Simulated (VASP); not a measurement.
MnS:

```
Mn S
1.0
     0.00000    2.60450    2.60450
     2.60450    0.00000    2.60450
     2.60450    2.60450    0.00000
Mn S
1 1
Direct
  0.00000 0.00000 0.00000
  0.50000 0.50000 0.50000
```

Program: VASP 6.6.1. Alike in all runs: task single point; potentials or basis VASP PAW PBE potentials, release 64 (Mn_pv, S); spin collinear, ferromagnetic start; cell as given; k mesh 12 × 12 × 12; cutoff (eV) 520; smearing gaussian 0.1 eV.

Order these runs on this cell by their pressure, lowest first.
A. level PBE+U; U Mn d U = 4.0 eV
B. level PBE+U; U Mn d U = 2.0 eV
C. level PBE

C (-2.9 GPa), B (2.3 GPa), A (4.3 GPa).

Caveats: a cell with one magnetic atom can't hold antiferromagnetic order, which such compounds often take; the cell stands under pressure (at least some runs).

Run times: 3 timed runs behind this (inputs of 2 atoms) took 59 to 69 s of wall time each, on one MPI rank of Intel Xeon Platinum 8488C (Sapphire Rapids). The hosts were shared with other jobs.
